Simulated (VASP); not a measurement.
A run of VASP 6.6.1 is set up as follows.

File INCAR:

```
PREC = Accurate ; ENCUT = 600
EDIFF = 1E-6 ; ISMEAR = 0
SIGMA = 0.2 ; LREAL = False
LASPH = True ; NELM = 120
ALGO = Normal ; ISIF = 2
LWAVE = False ; LCHARG = False
GGA = PE ; NBANDS = 40
GGA_COMPAT = False
```

File KPOINTS:

```
regular mesh
0
Gamma
  5 5 2
```

POSCAR

```
Zr3ZnN3
1.0
    3.2130468683      0.0000000000      0.0000000000
    0.0000000000      3.2130468683      0.0000000000
    0.0000000000      0.0000000000      8.8064863054
Zr Zn N
3 1 3
Direct
    0.0000000000      0.0000000000      0.5000000000
    0.5000000000      0.5000000000      0.7701789073
    0.5000000000      0.5000000000      0.2298210927
    0.0000000000      0.0000000000      0.0000000000
    0.0000000000      0.0000000000      0.7509996765
    0.0000000000      0.0000000000      0.2490003235
    0.5000000000      0.5000000000      0.5000000000
```

Potentials or basis: VASP PAW PBE potentials, release 64 (Zr_sv, Zn, N).

Run with:

```console
$ cat potpaw_PBE.64/Zr_sv/POTCAR potpaw_PBE.64/Zn/POTCAR potpaw_PBE.64/N/POTCAR > POTCAR
$ mpirun -np 1 vasp_std > vasp.out
```

Q: Estimate the largest force.

A: 0.019 eV/Å.

Q: Predict the pressure.

A: 0.2 GPa.

Q: Predict the band gap on the k mesh.

A: Zero (an odd number of electrons rules out a gap without spin polarisation).

Forces on the atoms (eV/Å):
```
Zr   0.000  0.000  0.000
Zr   0.000  0.000  0.019
Zr   0.000  0.000 -0.019
Zn   0.000  0.000  0.000
N    0.000  0.000 -0.007
N    0.000  0.000  0.007
N    0.000  0.000  0.000
```

Caveat: the k points lie up to 0.39 Å⁻¹ apart, too coarse for converged energies and pressures of a metal; an odd number of electrons without spin polarisation forces a metal; a magnetic or distorted state may lie lower.

Timing: the PBE single point behind this (7 atoms in its input) took 1.7 min of wall time on one MPI rank of Intel Xeon 8481C. The host was shared, so the time is rough.
